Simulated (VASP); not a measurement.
A run of VASP 6.6.1:

Contents of POSCAR:

```
Fe
1.0
    3.6675827858      0.0000000000      0.0000000000
   -1.8337913929      3.1762198630      0.0000000000
    0.0000000000      0.0000000000      4.2321003042
Fe
4
Direct
    0.0000000000      0.0000000000      0.2500000000
    0.0000000000      0.0000000000      0.7500000000
    0.3333333333      0.6666666667      0.7500000000
    0.6666666667      0.3333333333      0.2500000000
```

INCAR.step1

```
  ALGO = Normal
  EDIFF = 1E-5
  ENCUT = 760
  GGA = PE
  GGA_COMPAT = F
  ISMEAR = 0
  LASPH = T
  LCHARG = F
  LREAL = F
  LWAVE = T
  NBANDS = 40
  NELM = 120
  PREC = Accurate
  SIGMA = 0.1
```

INCAR.step2

```
  ALGO = Normal
  EDIFF = 1E-6
  ENCUT = 760
  GGA_COMPAT = F
  ISIF = 2
  ISMEAR = 0
  ISTART = 1
  LASPH = T
  LCHARG = F
  LMIXTAU = T
  LREAL = F
  LWAVE = F
  METAGGA = R2SCAN
  NBANDS = 40
  NELM = 120
  PREC = Accurate
  SIGMA = 0.1
```

File KPOINTS:

```
k-points
0
Gamma
  9 9 2
```

Potentials or basis: VASP PAW PBE potentials, release 64 (Fe_sv).

Launch:

```console
$ cat potpaw_PBE.64/Fe_sv/POTCAR > POTCAR
$ cp INCAR.step1 INCAR
$ mpirun -np 1 vasp_std > vasp.out
$ cp INCAR.step2 INCAR
$ mpirun -np 1 vasp_std > vasp.out
```

Hardware: 1 thread of Intel(R) Xeon(R) Platinum 8259CL CPU @ 2.50GHz (Skylake/Cascade Lake), with other jobs on the host.

Q: How long does it take, and how much memory?

A: It took 6.1 min on 1 thread of Intel(R) Xeon(R) Platinum 8259CL CPU @ 2.50GHz (Skylake/Cascade Lake), with other jobs on the host, peak memory 0.25 GiB. Counts: k points 24.
